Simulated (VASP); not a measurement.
# BiO4 (I4/mmm) in VASP: a series of runs

BiO4 is run at these levels: PBE; tasks: single point, relaxation of shape and atoms at fixed volume.

Program: VASP 6.6.1. These are calculated values, not measurements. Logs are shortened: lines on timing, memory, paths and dates and some standing lists are left out, and cuts for length are marked.

## Step 1: The cell of the first run

It takes space group I4/mmm (No. 139, tetragonal). The conventional cell has a = 4.369 Å, b = 4.369 Å, c = 6.559 Å, α = 90.00°, β = 90.00°, γ = 90.00°. Bi (site symmetry 4/mmm) has 6 O at 2.11 to 2.18 Å within 2.8 Å. Within 2.8 Å of O (site symmetry 4mm) lie 1 Bi at 2.11 Å and 5 O at 2.34 to 2.48 Å. O (site symmetry mmm) has 2 Bi at 2.18 Å and 4 O at 2.48 Å within 2.9 Å.

## Step 2: Single point, PBE

Input file INCAR:

```
  ALGO = Normal
  EDIFF = 1E-6
  ENCUT = 600
  GGA = PE
  GGA_COMPAT = False
  ISIF = 2
  ISMEAR = 0
  LASPH = True
  LCHARG = False
  LREAL = False
  LWAVE = False
  NBANDS = 28
  NELM = 120
  PREC = Accurate
  SIGMA = 0.2
```

Input file KPOINTS:

```
k-points
0
Gamma
  6 6 6
```

Input file POSCAR:

```
BiO4
1.0
   -2.1846558134      2.1846558134      3.2795919551
    2.1846558134     -2.1846558134      3.2795919551
    2.1846558134      2.1846558134     -3.2795919551
Bi O
1 4
Direct
    0.0000000000      0.0000000000      0.0000000000
    0.6786175948      0.6786175948      0.0000000000
    0.3213824052      0.3213824052      0.0000000000
    0.5000000000      0.0000000000      0.5000000000
    0.0000000000      0.5000000000      0.5000000000
```

Potentials or basis: VASP PAW PBE potentials, release 64 (Bi_d, O).

Command:

```sh
$ cat potpaw_PBE.64/Bi_d/POTCAR potpaw_PBE.64/O/POTCAR > POTCAR
$ mpirun -np 1 vasp_std > vasp.out
```

OUTCAR:

```text
EDIFF = 1E-6
   ENCUT = 600
   GGA = PE
   ISIF = 2
   ISMEAR = 0
   LASPH = True
   LREAL = False
   NELM = 120
   PREC = Accurate

 ion  position               nearest neighbor table
   1  0.000  0.000  0.000-   2 2.11   3 2.11   4 2.18   5 2.18   5 2.18   4 2.18
   2  0.679  0.679  0.000-   1 2.11
   3  0.321  0.321  0.000-   1 2.11
   4  0.500  0.000  0.500-   1 2.18   1 2.18
   5  0.000  0.500  0.500-   1 2.18   1 2.18

  LATTYP: Found a body centered tetragonal cell.
 ALAT       =     4.3693116268
 C/A-ratio  =     1.5011938883

  Lattice vectors:

 A1 = (  -2.1846558134,   2.1846558134,   3.2795919551)
 A2 = (   2.1846558134,  -2.1846558134,   3.2795919551)
 A3 = (   2.1846558134,   2.1846558134,  -3.2795919551)

Analysis of symmetry for initial positions (statically):
=====================================================================
 Subroutine PRICEL returns:
 Original cell was already a primitive cell.

 Routine SETGRP: Setting up the symmetry group for a
 body centered tetragonal supercell.

 Subroutine GETGRP returns: Found 16 space group operations
 (whereof 16 operations were pure point group operations)
 out of a pool of 16 trial point group operations.

The static configuration has the point symmetry D_4h.

Analysis of symmetry for dynamics (positions and initial velocities):
=====================================================================
 Subroutine PRICEL returns:
 Original cell was already a primitive cell.

 Routine SETGRP: Setting up the symmetry group for a
 body centered tetragonal supercell.

 Subroutine GETGRP returns: Found 16 space group operations
 (whereof 16 operations were pure point group operations)
 out of a pool of 16 trial point group operations.

The dynamic configuration has the point symmetry D_4h.

 Subroutine INISYM returns: Found 16 space group operations
 (whereof 16 operations are pure point group operations),
 and found     1 'primitive' translations

----------------------------------------------------------------------------------------

                                     Primitive cell

  volume of cell :      62.6103

  direct lattice vectors                    reciprocal lattice vectors
    -2.184655813  2.184655813  3.279591955     0.000000000  0.228869004  0.152457991
     2.184655813 -2.184655813  3.279591955     0.228869004  0.000000000  0.152457991
     2.184655813  2.184655813 -3.279591955     0.228869004  0.228869004  0.000000000

  length of vectors
     4.505681462  4.505681462  4.505681462     0.274999018  0.274999018  0.323669649

  position of ions in fractional coordinates (direct lattice)
     0.000000000  0.000000000  0.000000000
     0.678617595  0.678617595  0.000000000
     0.321382405  0.321382405  0.000000000
     0.500000000  0.000000000  0.500000000
     0.000000000  0.500000000  0.500000000

  ion indices of the primitive-cell ions
   primitive index   ion index
                 1           1
                 2           2
                 3           3
                 4           4
                 5           5

----------------------------------------------------------------------------------------

 KPOINTS: k-points

Automatic generation of k-mesh.
 Grid dimensions read from file:
 generate k-points for:    6    6    6

 Generating k-lattice:

  Cartesian coordinates                     Fractional coordinates (reciprocal lattice)
     0.000000000  0.038144834  0.025409665     0.166666667 -0.000000000  0.000000000
     0.038144834  0.000000000  0.025409665    -0.000000000  0.166666667  0.000000000
     0.038144834  0.038144834  0.000000000     0.000000000  0.000000000  0.166666667

  Length of vectors
     0.045833170  0.045833170  0.053944942

  Shift w.r.t. Gamma in fractional coordinates (k-lattice)
     0.000000000  0.000000000  0.000000000

 Subroutine IBZKPT returns following result:
 ===========================================

 Found     30 irreducible k-points:

 Following reciprocal coordinates:
            Coordinates               Weight
  0.000000  0.000000  0.000000      1.000000
  0.166667  0.000000  0.000000      8.000000
  0.333333  0.000000  0.000000      8.000000
  0.500000  0.000000  0.000000      4.000000
  0.166667  0.166667  0.000000      8.000000
  0.333333  0.166667  0.000000     16.000000
[... 16 lines left out ...]
 -0.333333 -0.333333  0.166667      8.000000
 -0.166667 -0.333333  0.166667      8.000000
 [... further k-points ...]
   k-points           NKPTS =     30   k-points in BZ     NKDIM =     30   number of bands    NBANDS=     28
   number of dos      NEDOS =    301   number of ions     NIONS =      5
   total plane-waves  NPLWV =  46656
   dimension x,y,z NGX =    36 NGY =   36 NGZ =   36
   dimension x,y,z NGXF=    72 NGYF=   72 NGZF=   72
   ions per type =               1   4
   NGX,Y,Z   is equivalent  to a cutoff of  13.28, 13.28, 13.28 a.u.
   NGXF,Y,Z  is equivalent  to a cutoff of  26.57, 26.57, 26.57 a.u.
 SYSTEM =  unknown system
   PREC   = accura    normal or accurate (medium, high low for compatibility)
   ISTART =      0    job   : 0-new  1-cont  2-samecut
   ICHARG =      2    charge: 1-file 2-atom 10-const
   ISPIN  =      1    spin polarized calculation?
   LNONCOLLINEAR =      F non collinear calculations
   LSORBIT =      F    spin-orbit coupling
   LASPH  =      T    aspherical Exc in radial PAW
   ENCUT  =  600.0 eV  44.10 Ry    6.64 a.u.   9.00  9.00  9.00*2*pi/ulx,y,z
   NELM   =    120;   NELMIN=  2; NELMDL= -5     # of ELM steps
   EDIFF  = 0.1E-05   stopping-criterion for ELM
   LREAL  =      F    real-space projection
   EDIFFG = 0.1E-04   stopping-criterion for IOM
   NSW    =      0    number of steps for IOM
   IBRION =     -1    ionic relax: 0-MD 1-quasi-New 2-CG
   NFREE  =      0    steps in history (QN), initial steepest desc. (CG)
   ISIF   =      2    stress and relaxation
   ISYM   =      2    0-nonsym 1-usesym 2-fastsym
   POTIM  = 0.5000    time-step for ionic-motion
   TEBEG  =    0.0;   TEEND  =   0.0 temperature during run
   PSTRESS=    0.0 pullay stress
   NELECT =      39.0000    total number of electrons
   NUPDOWN=      -1.0000    fix difference up-down
   EMIN   =  10.00;   EMAX   =-10.00  energy-range for DOS
   EFERMI =   0.00;   METHOD = LEGACY
   ISMEAR =     0;   SIGMA  =   0.20  broadening in eV -4-tet -1-fermi 0-gaus
   EFERMI_NEDOS =   21; number of points for ismear=-14 and -15
   IALGO  =     38    algorithm
   IMIX   =      4    mixing-type and parameters
     AMIX     =   0.40;   BMIX     =  1.00
     AMIX_MAG =   1.60;   BMIX_MAG =  1.00
  volume/ion in A,a.u.               =      12.52        84.50
  Fermi-wavevector in a.u.,A,eV,Ry     =   1.398131  2.642084 26.596250  1.954769
  Thomas-Fermi vector in A             =   2.521319
   LORBIT       =      0    0 simple, 1 ext, 2 COOP (PROOUT), +10 PAW based schemes
   GGA     = PE    functional components
   LHFCALC =     F    Hartree Fock is set to
   AEXX    =    0.0000 exact exchange contribution
   IVDW    =     0    specifies the selected vdW correction
   LEPSILON=     F    determine dielectric tensor
   LRPA    =     F    only Hartree local field effects (RPA)
 non-spin polarized calculation
 Gauss-broadening in eV      SIGMA  =   0.20
  energy-cutoff  :      600.00
  volume of cell :       62.61
 maximum number of plane-waves:      2110
   NGX = 17   NGY = 17   NGZ = 17

 number of electron      39.0000005 magnetization

 Free energy of the ion-electron system (eV)
  ---------------------------------------------------
  ext. energy  EPLUGINS =         0.00000000
  ---------------------------------------------------
  free energy    TOTEN  =       -21.36767061 eV

  energy without entropy =      -21.23939609  energy(sigma->0) =      -21.30353335

 E-fermi :   3.3416     XC(G=0): -10.7674

 val. band max:        3.3225627771   @ k =   0.3333   0.1667   0.1667
 cond. band min:       3.3507967200   @ k =   0.3333   0.3333   0.1667
 fundamental gap:      0.0282339429
 Fermi energy:         3.3415995734

 k-point     1 :       0.0000    0.0000    0.0000
  band No.  band energies     occupation
      1     -19.0626      2.00000
      2     -19.0127      2.00000
      3     -18.5885      2.00000
      4     -18.5433      2.00000
      5     -18.5433      2.00000
      6     -15.5575      2.00000
[... 20 lines left out ...]
     27      15.2810      0.00000
     28      16.9535      0.00000

 k-point     2 :       0.1667    0.0000    0.0000
  band No.  band energies     occupation
      1     -19.0418      2.00000
      2     -18.9964      2.00000
      3     -18.5903      2.00000
      4     -18.5441      2.00000
      5     -18.5416      2.00000
      6     -15.3845      2.00000
[... 20 lines left out ...]
     27      16.0415      0.00000
     28      17.0303      0.00000

 k-point     3 :       0.3333    0.0000    0.0000
  band No.  band energies     occupation
      1     -19.0450      2.00000
      2     -18.9171      2.00000
      3     -18.5941      2.00000
      4     -18.5454      2.00000
      5     -18.5380      2.00000
      6     -14.8850      2.00000
[... 20 lines left out ...]
     27      16.9170      0.00000
     28      17.7762      0.00000

 k-point     4 :       0.5000    0.0000    0.0000
  band No.  band energies     occupation
      1     -19.0504      2.00000
      2     -18.8727      2.00000
      3     -18.5960      2.00000
      4     -18.5459      2.00000
      5     -18.5362      2.00000
      6     -14.2210      2.00000
[... 20 lines left out ...]
     27      17.0445      0.00000
     28      17.9797      0.00000

 k-point     5 :       0.1667    0.1667    0.0000
  band No.  band energies     occupation
      1     -19.0079      2.00000
      2     -18.9966      2.00000
      3     -18.5921      2.00000
      4     -18.5426      2.00000
      5     -18.5403      2.00000
      6     -15.1274      2.00000
[... 20 lines left out ...]
     27      16.6873      0.00000
     28      17.2325      0.00000

 k-point     6 :       0.3333    0.1667    0.0000
  band No.  band energies     occupation
      1     -19.0160      2.00000
      2     -18.9071      2.00000
      3     -18.5964      2.00000
      4     -18.5436      2.00000
      5     -18.5387      2.00000
      6     -14.5844      2.00000
[... 463 lines left out ...]
      5     -18.5346      2.00000
      6     -14.0444      2.00000
[... 20 lines left out ...]
     27      17.2215      0.00000
     28      18.0327      0.00000

 k-point    22 :      -0.1667    0.5000    0.1667
  band No.  band energies     occupation
      1     -19.0599      2.00000
      2     -18.9266      2.00000
      3     -18.5931      2.00000
      4     -18.5423      2.00000
      5     -18.5348      2.00000
      6     -14.3913      2.00000
[... 20 lines left out ...]
     27      17.1092      0.00000
     28      17.7227      0.00000

 k-point    23 :      -0.3333   -0.3333    0.1667
  band No.  band energies     occupation
      1     -19.0390      2.00000
      2     -19.0019      2.00000
      3     -18.5907      2.00000
      4     -18.5379      2.00000
      5     -18.5355      2.00000
      6     -14.5911      2.00000
[... 20 lines left out ...]
     27      17.2755      0.00000
     28      17.3148      0.00000

 k-point    24 :      -0.1667   -0.3333    0.1667
  band No.  band energies     occupation
      1     -19.0541      2.00000
      2     -19.0140      2.00000
      3     -18.5890      2.00000
      4     -18.5393      2.00000
      5     -18.5367      2.00000
      6     -15.0012      2.00000
[... 20 lines left out ...]
     27      16.4602      0.00000
     28      17.6417      0.00000

 [... further k-points ...]

------------------------ aborting loop because EDIFF is reached ----------------------------------------

  FORCE on cell =-STRESS in cart. coord.  units (eV):
  Direction    XX          YY          ZZ          XY          YZ          ZX
  --------------------------------------------------------------------------------------
  -------------------------------------------------------------------------------------
  Total        0.1332135      0.1332135      0.1634766      0.0000000      0.0000000      0.0000000
  in kB        3.4088901      3.4088901      4.1833127      0.0000000      0.0000000      0.0000000
  external PRESSURE =       3.6670309 kB  Pullay stress =       0.0000000 kB

 VOLUME and BASIS-vectors are now :
 -----------------------------------------------------------------------------
  energy-cutoff  :      600.00
  volume of cell :       62.61
      direct lattice vectors                 reciprocal lattice vectors
    -2.184655813  2.184655813  3.279591955     0.000000000  0.228869004  0.152457991
     2.184655813 -2.184655813  3.279591955     0.228869004  0.000000000  0.152457991
     2.184655813  2.184655813 -3.279591955     0.228869004  0.228869004  0.000000000

 POSITION                                       TOTAL-FORCE (eV/Angst)
 -----------------------------------------------------------------------------------
      0.00000      0.00000      0.00000         0.000000      0.000000     -0.000000
      0.00000      0.00000      4.45118        -0.000000     -0.000000     -0.080392
      0.00000      0.00000      2.10801        -0.000000     -0.000000      0.080392
      0.00000      2.18466      0.00000         0.000000      0.000000      0.000000
      2.18466      0.00000      0.00000         0.000000      0.000000      0.000000
 -----------------------------------------------------------------------------------
    total drift:                                0.000000     -0.000000     -0.000000

  FREE ENERGIE OF THE ION-ELECTRON SYSTEM (eV)
  ---------------------------------------------------
  free  energy   TOTEN  =       -21.3676706126 eV

  energy  without entropy=      -21.2393960855  energy(sigma->0) =      -21.30353335
```

Wall time 50 s (1 thread of Intel Xeon 8481C, shared host); peak memory 0.23 GiB.

Results:

```yaml
Free_energy: -21.3677 eV
Pressure: 0.4 GPa
Largest_force: 0.080 eV/Å
Band_gap_on_the_k_mesh: zero (an odd number of electrons rules out a gap without spin polarisation)
```

Forces in eV/Å, atoms in the order of the input:
```
Bi   0.000  0.000  0.000
O    0.000  0.000 -0.080
O    0.000  0.000  0.080
O    0.000  0.000  0.000
O    0.000  0.000  0.000
```

Caveat: spin-orbit coupling is left out, which moves the levels of the heavy elements; an odd number of electrons without spin polarisation forces a metal; a magnetic or distorted state may lie lower.

## Step 3: Relaxation of shape and atoms at fixed volume, PBE (14.48 Å³/atom)

This run uses another cell than the first one, of 14.48 Å³/atom.

Input file INCAR:

```
PREC = Accurate
ENCUT = 600
EDIFF = 1E-7
ISMEAR = 0
SIGMA = 0.1
LREAL = False
LASPH = True
NELM = 120
ALGO = Normal
ISIF = 4
LWAVE = False
LCHARG = False
GGA = PE
IBRION = 2
NSW = 50
EDIFFG = -0.01
GGA_COMPAT = False
NELMIN = 4
```

Input file KPOINTS:

```
regular mesh
0
Gamma
  10 10 10
```

Input file POSCAR:

```
BiO4
1.0
   -2.1519313375      2.1519313375      3.9079457261
    2.1519313375     -2.1519313375      3.9079457261
    2.1519313375      2.1519313375     -3.9079457261
Bi O
1 4
Direct
    0.0000000000      0.0000000000      0.0000000000
    0.8392053788      0.3392053788      0.5000000000
    0.6607946212      0.1607946212      0.5000000000
    0.1607946212      0.6607946212      0.5000000000
    0.3392053788      0.8392053788      0.5000000000
```

Potentials or basis: VASP PAW PBE potentials, release 64 (Bi_d, O).

Command:

```sh
$ cat potpaw_PBE.64/Bi_d/POTCAR potpaw_PBE.64/O/POTCAR > POTCAR
$ mpirun -np 1 vasp_std > vasp.out
```

Run time: 17 min. Hardware: 1 thread of Oxide Virtual Turin-like, shared host; peak memory 0.33 GiB.

The run converged. Its results:

```yaml
Free_energy: -25.4113 eV
Energy_gained_by_relaxing: 0.2 meV/atom
Ionic_steps: 6
Pressure_after_relaxing: -2.4 GPa
Band_gap_on_the_k_mesh: zero (an odd number of electrons rules out a gap without spin polarisation)
```

The path:
```tsv
step	energy change (eV)	largest force (eV/Å)	pressure (GPa)	volume (Å³)
1	0.0000	0.1169	-2.67	72.39
2	0.0034	0.3555	-1.63	72.39
3	-0.0007	0.0142	-2.38	72.39
4	-0.0007	0.0168	-2.37	72.39
5	-0.0007	0.0107	-2.37	72.39
6	-0.0008	0.0019	-2.37	72.39
```

Final structure:
```yaml
crystal:
  lattice:
    - [-2.15464, 2.15464, 3.89812]
    - [2.15464, -2.15464, 3.89812]
    - [2.15464, 2.15464, -3.89812]
  atoms:
    - { symbol: Bi, position: [0.00000, 0.00000, 0.00000] }
    - { symbol: O, position: [0.83915, 0.33915, 0.50000] }
    - { symbol: O, position: [0.66085, 0.16085, 0.50000] }
    - { symbol: O, position: [0.16085, 0.66085, 0.50000] }
    - { symbol: O, position: [0.33915, 0.83915, 0.50000] }
```

Levels at points of the mesh, in eV from the Fermi level:
```
           k point  band 18  band 19  band 20  band 21  band 22  band 23
(0.00, 0.00, 0.00)    -2.58     0.15     0.15     2.15     4.55     6.05
(0.50, 0.00, 0.00)    -1.33    -0.64     0.18     3.23     3.64     5.34
(0.50, 0.50, 0.00)    -0.15     0.05     0.16     1.76     3.88     5.03
(0.50, 0.50, 0.50)    -0.73    -0.69    -0.69     1.62     4.15     4.76
```

Caveat: spin-orbit coupling is left out, which moves the levels of the heavy elements; an odd number of electrons without spin polarisation forces a metal; a magnetic or distorted state may lie lower.

## Step 4: Relaxation of shape and atoms at fixed volume, PBE (14.90 Å³/atom)

This run uses another cell than the first one, of 14.90 Å³/atom.

Input file INCAR:

```
  PREC = Accurate
  ENCUT = 600
  EDIFF = 1E-7
  ISMEAR = 0
  SIGMA = 0.1
  LREAL = F
  LASPH = T
  NELM = 120
  ALGO = Normal
  ISIF = 4
  LWAVE = F
  LCHARG = F
  GGA = PE
  IBRION = 2
  NSW = 50
  EDIFFG = -0.01
  GGA_COMPAT = F
  NELMIN = 4
```

Input file KPOINTS:

```
Automatic mesh
0
Gamma
  10 10 10
```

Input file POSCAR:

```
BiO4
1.0
   -2.1757914257      2.1757914257      3.9340462579
    2.1757914257     -2.1757914257      3.9340462579
    2.1757914257      2.1757914257     -3.9340462579
Bi O
1 4
Direct
    0.0000000000      0.0000000000      0.0000000000
    0.8385652259      0.3385652259      0.5000000000
    0.6614347741      0.1614347741      0.5000000000
    0.1614347741      0.6614347741      0.5000000000
    0.3385652259      0.8385652259      0.5000000000
```

Command:

```sh
$ cat potpaw_PBE.64/Bi_d/POTCAR potpaw_PBE.64/O/POTCAR > POTCAR
$ mpirun -np 1 vasp_std > vasp.out
```

It took 12 min on 1 thread of Oxide Virtual Turin-like, shared host; peak memory 0.34 GiB.

It converged, with:

```
Free energy                  : -25.3725 eV
Energy gained by relaxing    : 0.1 meV/atom
Ionic steps                  : 4
Pressure after relaxing      : -4.2 GPa
Largest force after relaxing : 0.009 eV/Å
Band gap on the k mesh       : zero (an odd number of electrons rules out a gap without spin polarisation)
```

Forces in eV/Å, atoms in the order of the input:
```
Bi   0.000  0.000  0.000
O    0.000  0.000  0.009
O    0.000  0.000 -0.009
O    0.000  0.000 -0.009
O    0.000  0.000  0.009
```

Stress tensor (GPa, compression positive):
```
-4.11  0.00  0.00
 0.00 -4.11  0.00
 0.00  0.00 -4.25
```

Step by step:
| step | energy change (eV) | largest force (eV/Å) | pressure (GPa) | volume (Å³) |
| --- | --- | --- | --- | --- |
| 1 | 0.0000 | 0.1020 | -4.41 | 74.50 |
| 2 | 0.0026 | 0.3129 | -3.52 | 74.50 |
| 3 | -0.0005 | 0.0152 | -4.16 | 74.50 |
| 4 | -0.0006 | 0.0089 | -4.16 | 74.50 |

Final structure:
```
Bi O
1.0
    -2.17748    2.17748    3.92793
     2.17748   -2.17748    3.92793
     2.17748    2.17748   -3.92793
Bi O
1 4
Direct
  0.00000 0.00000 0.00000
  0.83845 0.33845 0.50000
  0.66155 0.16155 0.50000
  0.16155 0.66155 0.50000
  0.33845 0.83845 0.50000
```

Levels at points of the mesh, in eV from the Fermi level:
| k point | band 18 | band 19 | band 20 | band 21 | band 22 | band 23 |
| --- | --- | --- | --- | --- | --- | --- |
| (0.00, 0.00, 0.00) | -2.49 | 0.15 | 0.15 | 2.03 | 4.59 | 5.79 |
| (0.50, 0.00, 0.00) | -1.29 | -0.59 | 0.16 | 3.06 | 3.48 | 5.10 |
| (0.50, 0.50, 0.00) | -0.13 | -0.01 | 0.17 | 1.68 | 3.66 | 4.79 |
| (0.50, 0.50, 0.50) | -0.69 | -0.65 | -0.65 | 1.52 | 4.19 | 4.53 |

Caveat: spin-orbit coupling is left out, which moves the levels of the heavy elements; an odd number of electrons without spin polarisation forces a metal; a magnetic or distorted state may lie lower.

(Continued in part 2 of 2.)

The gap in the log of VASP goes by the Fermi energy; the results here count the filled bands.